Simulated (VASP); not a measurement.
Runs of VASP 6.6.1 on I. The structure is that of space group I4/mmm (No. 139), or close to it. The cells are those of the table. 

| level | cell | cutoff (eV) | gap on the mesh (eV) | pressure (GPa) |
| --- | --- | --- | --- | --- |
| r2SCAN | a = 3.817, b = 3.817, c = 3.079 Å, angles 66.2, 66.2, 47.6°, 1 atom | 550 | none | 9.9 |
| revPBE | a = 6.897, b = 6.910, c = 3.270 Å, angles 76.1, 76.5, 27.4°, 1 atom | 520 | none | (a) |
| revPBE+D4 | a = 4.213, b = 4.206, c = 3.194 Å, angles 67.8, 67.6, 44.6°, 1 atom | 520 | none | -0.1 |
| BLYP+D4 | a = 4.304, b = 4.301, c = 3.250 Å, angles 67.8, 67.8, 44.4°, 1 atom | 520 | none | 0.1 |
| revPBE+D4 | a = 4.220, b = 4.201, c = 3.194 Å, angles 68.0, 67.4, 44.6°, 1 atom | 520 | none | -0.1 |

Alike in all rows: task single point; potentials or basis VASP PAW PBE potentials, release 64 (I); no spin polarisation; k mesh 9 × 9 × 9; smearing fermi-dirac 0.05 eV.

Task: Estimate the missing entries.

Result: (a) 0.0.

Caveats: the PAW data sets were made with another functional, which shifts forces and pressure a little; spin-orbit coupling is left out, which moves the levels of the heavy elements; an odd number of electrons without spin polarisation forces a metal; a magnetic or distorted state may lie lower; the cell stands under pressure (at least some runs).

A k mesh can miss the band edges, and the runs leave out spin-orbit coupling on I.

A gap of «none» marks levels without a gap at the run's occupations.

Wall time of the runs: BLYP+D4 single point, 21 s; revPBE+D4 single point (2 runs), 15 to 52 s each; revPBE single point, 62 s; r2SCAN single point, 2.4 min. They ran on one MPI rank of various AMD EPYC and Intel Xeon processors. Launch command: `mpirun -np 1 vasp_std > vasp.out`. This isn't a like-for-like benchmark. The hosts were shared with other jobs, which can slow a run.
